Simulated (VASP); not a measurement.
# TiO2 (I4_1/amd) in VASP: relaxation of cell and atoms with r2SCAN

Aim: the relaxation of cell and atoms of TiO2 with r2SCAN.

All numbers are computed with VASP 6.6.1; they aren't measurements. Logs are shortened: lines on timing, memory, paths and dates and some standing lists are left out, and cuts for length are marked.

## Step 1: The cell of the first run

The structure is tetragonal, space group I4_1/amd (No. 141). Conventional cell: a = 3.799 Å, b = 3.799 Å, c = 9.698 Å, α = 90.00°, β = 90.00°, γ = 90.00°. Within 2.6 Å of Ti (site symmetry -4m2) lie 6 O at 1.95 to 2.00 Å. O (site symmetry 2mm) has 3 Ti at 1.95 to 2.00 Å and 2 O at 2.47 Å within 2.6 Å.

## Step 2: Relaxation of cell and atoms, r2SCAN

POSCAR

```
TiO2
1.0
   -1.8996053946      1.8996053946      4.8488433954
    1.8996053946     -1.8996053946      4.8488433954
    1.8996053946      1.8996053946     -4.8488433954
Ti O
2 4
Direct
    0.0000000000      0.0000000000      0.0000000000
    0.7500000000      0.2500000000      0.5000000000
    0.9564830881      0.4564830881      0.5000000000
    0.2064830881      0.2064830881      0.0000000000
    0.5435169119      0.0435169119      0.5000000000
    0.7935169119      0.7935169119      0.0000000000
```

INCAR.step1

```
PREC = Accurate ; ENCUT = 600
ISMEAR = -1 ; SIGMA = 0.02
LREAL = False ; LASPH = True
NELM = 100 ; GGA = PE
ALGO = Normal ; EDIFF = 1E-4
LWAVE = True ; LCHARG = False
KPAR = 4
```

INCAR.step2

```
PREC = Accurate ; ENCUT = 600
EDIFF = 1E-6 ; ISMEAR = -1
SIGMA = 0.02 ; LREAL = False
LASPH = True ; NELM = 100
ALGO = Normal ; ISIF = 3
LWAVE = False ; LCHARG = False
METAGGA = R2SCAN ; LMIXTAU = True
IBRION = 2 ; NSW = 80
EDIFFG = -0.005 ; ISTART = 1
KPAR = 4
```

KPOINTS

```
regular mesh
0
Gamma
  8 8 8
```

Potentials or basis: VASP PAW PBE potentials, release 64 (Ti_sv, O).

The run is started by

```
$ cat potpaw_PBE.64/Ti_sv/POTCAR potpaw_PBE.64/O/POTCAR > POTCAR
$ cp INCAR.step1 INCAR
$ mpirun -np 4 vasp_std > vasp.out
$ cp INCAR.step2 INCAR
$ mpirun -np 4 vasp_std > vasp.out
```

OUTCAR:

```text
PREC = Accurate
   ENCUT = 600
   EDIFF = 1E-6
   ISMEAR = -1
   LREAL = False
   LASPH = True
   NELM = 100
   ISIF = 3
   METAGGA = R2SCAN
   IBRION = 2
   NSW = 80
   EDIFFG = -0.005
   ISTART = 1

 ion  position               nearest neighbor table
   1  0.000  0.000  0.000-   5 1.95   3 1.95   5 1.95   3 1.95   4 2.00   6 2.00
   2  0.750  0.250  0.500-   6 1.95   4 1.95   6 1.95   4 1.95   3 2.00   5 2.00
   3  0.956  0.456  0.500-   1 1.95   1 1.95   2 2.00
   4  0.206  0.206  0.000-   2 1.95   2 1.95   1 2.00
   5  0.544  0.044  0.500-   1 1.95   1 1.95   2 2.00
   6  0.794  0.794  0.000-   2 1.95   2 1.95   1 2.00

  LATTYP: Found a body centered tetragonal cell.
 ALAT       =     3.7992107892
 C/A-ratio  =     2.5525529719

  Lattice vectors:

 A1 = (  -1.8996053946,   1.8996053946,   4.8488433954)
 A2 = (   1.8996053946,  -1.8996053946,   4.8488433954)
 A3 = (   1.8996053946,   1.8996053946,  -4.8488433954)

Analysis of symmetry for initial positions (statically):
=====================================================================
 Subroutine PRICEL returns:
 Original cell was already a primitive cell.

 Routine SETGRP: Setting up the symmetry group for a
 body centered tetragonal supercell.

 Subroutine GETGRP returns: Found 16 space group operations
 (whereof  8 operations were pure point group operations)
 out of a pool of 16 trial point group operations.

The static configuration has the point symmetry D_2d.
 The point group associated with its full space group is D_4h.

Analysis of symmetry for dynamics (positions and initial velocities):
=====================================================================
 Subroutine PRICEL returns:
 Original cell was already a primitive cell.

 Routine SETGRP: Setting up the symmetry group for a
 body centered tetragonal supercell.

 Subroutine GETGRP returns: Found 16 space group operations
 (whereof  8 operations were pure point group operations)
 out of a pool of 16 trial point group operations.

The dynamic configuration has the point symmetry D_2d.
 The point group associated with its full space group is D_4h.

 Subroutine INISYM returns: Found 16 space group operations
 (whereof  8 operations are pure point group operations),
 and found     1 'primitive' translations

----------------------------------------------------------------------------------------

                                     Primitive cell

  volume of cell :      69.9882

  direct lattice vectors                    reciprocal lattice vectors
    -1.899605395  1.899605395  4.848843395     0.000000000  0.263212561  0.103117374
     1.899605395 -1.899605395  4.848843395     0.263212561  0.000000000  0.103117374
     1.899605395  1.899605395 -4.848843395     0.263212561  0.263212561  0.000000000

  length of vectors
     5.543309804  5.543309804  5.543309804     0.282690723  0.282690723  0.372238773

  position of ions in fractional coordinates (direct lattice)
     0.000000000  0.000000000  0.000000000
     0.750000000  0.250000000  0.500000000
     0.956483088  0.456483088  0.500000000
     0.206483088  0.206483088  0.000000000
     0.543516912  0.043516912  0.500000000
     0.793516912  0.793516912  0.000000000

  ion indices of the primitive-cell ions
   primitive index   ion index
                 1           1
                 2           2
                 3           3
                 4           4
                 5           5
                 6           6

----------------------------------------------------------------------------------------

 KPOINTS: regular mesh

Automatic generation of k-mesh.
 Grid dimensions read from file:
 generate k-points for:    8    8    8

 Generating k-lattice:

  Cartesian coordinates                     Fractional coordinates (reciprocal lattice)
     0.000000000  0.032901570  0.012889672     0.125000000 -0.000000000  0.000000000
     0.032901570  0.000000000  0.012889672    -0.000000000  0.125000000  0.000000000
     0.032901570  0.032901570  0.000000000     0.000000000  0.000000000  0.125000000

  Length of vectors
     0.035336340  0.035336340  0.046529847

  Shift w.r.t. Gamma in fractional coordinates (k-lattice)
     0.000000000  0.000000000  0.000000000

 Subroutine IBZKPT returns following result:
 ===========================================

 Found     59 irreducible k-points:

 Following reciprocal coordinates:
            Coordinates               Weight
  0.000000  0.000000  0.000000      1.000000
  0.125000 -0.000000  0.000000      8.000000
  0.250000 -0.000000  0.000000      8.000000
  0.375000  0.000000  0.000000      8.000000
  0.500000 -0.000000  0.000000      4.000000
  0.125000  0.125000  0.000000      8.000000
[... 16 lines left out ...]
  0.250000  0.125000  0.125000     16.000000
  0.375000  0.125000  0.125000      8.000000
 [... further k-points ...]
   k-points           NKPTS =     59   k-points in BZ     NKDIM =     59   number of bands    NBANDS=     28
   number of dos      NEDOS =    301   number of ions     NIONS =      6
   total plane-waves  NPLWV = 110592
   dimension x,y,z NGX =    48 NGY =   48 NGZ =   48
   dimension x,y,z NGXF=    96 NGYF=   96 NGZF=   96
   ions per type =               2   4
   NGX,Y,Z   is equivalent  to a cutoff of  14.40, 14.40, 14.40 a.u.
   NGXF,Y,Z  is equivalent  to a cutoff of  28.79, 28.79, 28.79 a.u.
 SYSTEM =  unknown system
   PREC   = accura    normal or accurate (medium, high low for compatibility)
   ISTART =      1    job   : 0-new  1-cont  2-samecut
   ICHARG =      0    charge: 1-file 2-atom 10-const
   ISPIN  =      1    spin polarized calculation?
   LNONCOLLINEAR =      F non collinear calculations
   LSORBIT =      F    spin-orbit coupling
   LASPH  =      T    aspherical Exc in radial PAW
   ENCUT  =  600.0 eV  44.10 Ry    6.64 a.u.  11.07 11.07 11.07*2*pi/ulx,y,z
   NELM   =    100;   NELMIN=  2; NELMDL=  0     # of ELM steps
   EDIFF  = 0.1E-05   stopping-criterion for ELM
   LREAL  =      F    real-space projection
   EDIFFG = -.5E-02   stopping-criterion for IOM
   NSW    =     80    number of steps for IOM
   IBRION =      2    ionic relax: 0-MD 1-quasi-New 2-CG
   NFREE  =      1    steps in history (QN), initial steepest desc. (CG)
   ISIF   =      3    stress and relaxation
   ISYM   =      2    0-nonsym 1-usesym 2-fastsym
   POTIM  = 0.5000    time-step for ionic-motion
   TEBEG  =    0.0;   TEEND  =   0.0 temperature during run
   PSTRESS=    0.0 pullay stress
   NELECT =      48.0000    total number of electrons
   NUPDOWN=      -1.0000    fix difference up-down
   EMIN   =  10.00;   EMAX   =-10.00  energy-range for DOS
   EFERMI =   0.00;   METHOD = LEGACY
   ISMEAR =    -1;   SIGMA  =   0.02  broadening in eV -4-tet -1-fermi 0-gaus
   EFERMI_NEDOS =   21; number of points for ismear=-14 and -15
   IALGO  =     38    algorithm
   IMIX   =      4    mixing-type and parameters
     AMIX     =   0.40;   BMIX     =  1.00
     AMIX_MAG =   1.60;   BMIX_MAG =  1.00
  volume/ion in A,a.u.               =      11.66        78.72
  Fermi-wavevector in a.u.,A,eV,Ry     =   1.443711  2.728218 28.358643  2.084301
  Thomas-Fermi vector in A             =   2.562088
   LORBIT       =      0    0 simple, 1 ext, 2 COOP (PROOUT), +10 PAW based schemes
   METAGGA = R2SCAN    functional components
   LHFCALC =     F    Hartree Fock is set to
   AEXX    =    0.0000 exact exchange contribution
   IVDW    =     0    specifies the selected vdW correction
   LEPSILON=     F    determine dielectric tensor
   LRPA    =     F    only Hartree local field effects (RPA)
 conjugate gradient relaxation of ions
 non-spin polarized calculation
  energy-cutoff  :      600.00
  volume of cell :       69.99
 maximum number of plane-waves:      2363
 NGX is ok and might be reduce to    48

--------------------------------------- Ionic step        1  -------------------------------------------

 number of electron      47.9999998 magnetization

 Free energy of the ion-electron system (eV)
  ---------------------------------------------------
  ext. energy  EPLUGINS =         0.00000000
  ---------------------------------------------------
  free energy    TOTEN  =       -69.85986985 eV

  energy without entropy =      -69.85986985  energy(sigma->0) =      -69.85986985

------------------------ aborting loop because EDIFF is reached ----------------------------------------

  FORCE on cell =-STRESS in cart. coord.  units (eV):
  Direction    XX          YY          ZZ          XY          YZ          ZX
  --------------------------------------------------------------------------------------
  -------------------------------------------------------------------------------------
  Total       -1.5315344     -1.5315344     -1.8063774      0.0000000     -0.0000000      0.0000000
  in kB      -35.0600400    -35.0600400    -41.3517720      0.0000000     -0.0000000      0.0000000
  external PRESSURE =     -37.1572840 kB  Pullay stress =       0.0000000 kB
[... 101 lines left out ...]
  FREE ENERGIE OF THE ION-ELECTRON SYSTEM (eV)
  ---------------------------------------------------
  free  energy   TOTEN  =       -69.8737096041 eV

  energy  without entropy=      -69.8737096041  energy(sigma->0) =      -69.87370960

[... ionic steps 4 to 10 ...]

--------------------------------------- Ionic step       11  -------------------------------------------

 number of electron      47.9999998 magnetization

------------------------ aborting loop because EDIFF is reached ----------------------------------------

  FORCE on cell =-STRESS in cart. coord.  units (eV):
  Direction    XX          YY          ZZ          XY          YZ          ZX
  --------------------------------------------------------------------------------------
  -------------------------------------------------------------------------------------
  Total        0.0340142      0.0340142      0.0408100      0.0000000     -0.0000000      0.0000000
  in kB        0.7939263      0.7939263      0.9525451      0.0000000     -0.0000000      0.0000000
  external PRESSURE =       0.8467992 kB  Pullay stress =       0.0000000 kB
[... 65 lines left out ...]
  energy  without entropy=      -69.8750581808  energy(sigma->0) =      -69.87505818

--------------------------------------- Ionic step       13  -------------------------------------------

 number of electron      47.9999998 magnetization

 Free energy of the ion-electron system (eV)
  ---------------------------------------------------
  ext. energy  EPLUGINS =         0.00000000
  ---------------------------------------------------
  free energy    TOTEN  =       -69.87508335 eV

  energy without entropy =      -69.87508335  energy(sigma->0) =      -69.87508335

 E-fermi :   3.4152     XC(G=0): -11.4236

 val. band max:        2.9406819142   @ k =  -0.3750   0.3750   0.0000
 cond. band min:       5.5135825184   @ k =   0.0000   0.0000   0.0000
 fundamental gap:      2.5729006043
 Fermi energy:         3.4152409498

 k-point     1 :       0.0000    0.0000    0.0000
  band No.  band energies     occupation
      1     -55.6284      2.00000
      2     -55.5702      2.00000
      3     -31.0395      2.00000
      4     -30.7951      2.00000
      5     -30.7951      2.00000
      6     -30.7266      2.00000
[... 733 lines left out ...]
     27       7.0257      0.00000
     28       7.0632      0.00000

 [... further k-points ...]

------------------------ aborting loop because EDIFF is reached ----------------------------------------

  FORCE on cell =-STRESS in cart. coord.  units (eV):
  Direction    XX          YY          ZZ          XY          YZ          ZX
  --------------------------------------------------------------------------------------
  -------------------------------------------------------------------------------------
  Total        0.0040747      0.0040747      0.0101502      0.0000000      0.0000000      0.0000000
  in kB        0.0950810      0.0950810      0.2368504      0.0000000      0.0000000      0.0000000
  external PRESSURE =       0.1423375 kB  Pullay stress =       0.0000000 kB
[... 21 lines left out ...]
  FREE ENERGIE OF THE ION-ELECTRON SYSTEM (eV)
  ---------------------------------------------------
  free  energy   TOTEN  =       -69.8750833515 eV

  energy  without entropy=      -69.8750833515  energy(sigma->0) =      -69.87508335

 reached required accuracy - stopping structural energy minimisation
```

Run time: 21 min. Hardware: 4 MPI ranks of Intel Xeon 6975P-C (Granite Rapids), shared host; peak memory 0.45 GiB.

What came out:

```yaml
Free_energy: -69.8751 eV
Relaxed_volume: 11.44 Å³/atom
Relaxed_cell: a = 5.488 Å, b = 5.488 Å, c = 5.488 Å, α = 139.65°, β = 139.65°, γ = 58.39°
Space_group_after_relaxing_to_0.1_Å: I4_1/amd (No. 141)
Energy_gained_by_relaxing: 2.5 meV/atom
Ionic_steps: 13
Pressure_after_relaxing: 0.0 GPa
Band_gap_on_the_k_mesh: 2.57 eV (least direct gap 2.88 eV)
```

The path:
| step | energy change (eV) | largest force (eV/Å) | pressure (GPa) | volume (Å³) |
| --- | --- | --- | --- | --- |
| 1 | 0.0000 | 0.0633 | -3.72 | 69.99 |
| 2 | 0.0131 | 0.2508 | 5.46 | 67.28 |
| 3 | -0.0138 | 0.0617 | -0.05 | 68.84 |
| 4 | -0.0143 | 0.0252 | -0.02 | 68.79 |
| 5 | -0.0144 | 0.0007 | 0.02 | 68.75 |
| 6 | -0.0148 | 0.0009 | 0.04 | 68.72 |
| 7 | -0.0152 | 0.0054 | 0.08 | 68.63 |
| 8 | -0.0152 | 0.0029 | 0.07 | 68.64 |
| 9 | -0.0151 | 0.0015 | 0.06 | 68.68 |
| 10 | -0.0152 | 0.0040 | 0.08 | 68.64 |
| 11 | -0.0152 | 0.0017 | 0.08 | 68.64 |
| 12 | -0.0152 | 0.0050 | -0.16 | 68.71 |
| 13 | -0.0152 | 0.0014 | 0.01 | 68.66 |

Final structure:
```
Ti O
1.0
    -1.89289    1.89289    4.79070
     1.89289   -1.89289    4.79070
     1.89289    1.89289   -4.79070
Ti O
2 4
Direct
  0.00000 0.00000 0.00000
  0.75000 0.25000 0.50000
  0.95747 0.45747 0.50000
  0.20747 0.20747 0.00000
  0.54253 0.04253 0.50000
  0.79253 0.79253 0.00000
```

Levels at points of the mesh, in eV from the valence-band top:
```csv
k point,band 21,band 22,band 23,band 24,band 25,band 26,band 27,band 28
"(0.00, 0.00, 0.00)",-0.76,-0.76,-0.44,-0.44,2.57,3.29,4.46,4.46
"(0.50, 0.00, 0.00)",-1.91,-0.92,-0.85,-0.64,3.69,3.97,4.01,4.07
"(0.50, 0.50, 0.00)",-2.04,-2.04,-0.01,-0.01,3.76,3.76,4.22,4.22
"(0.50, 0.50, 0.50)",-1.26,-1.26,-0.09,-0.09,2.92,2.92,4.23,4.23
```

Caveat: the PAW data sets were made with another functional, which shifts forces and pressure a little. A k mesh can miss the band edges.
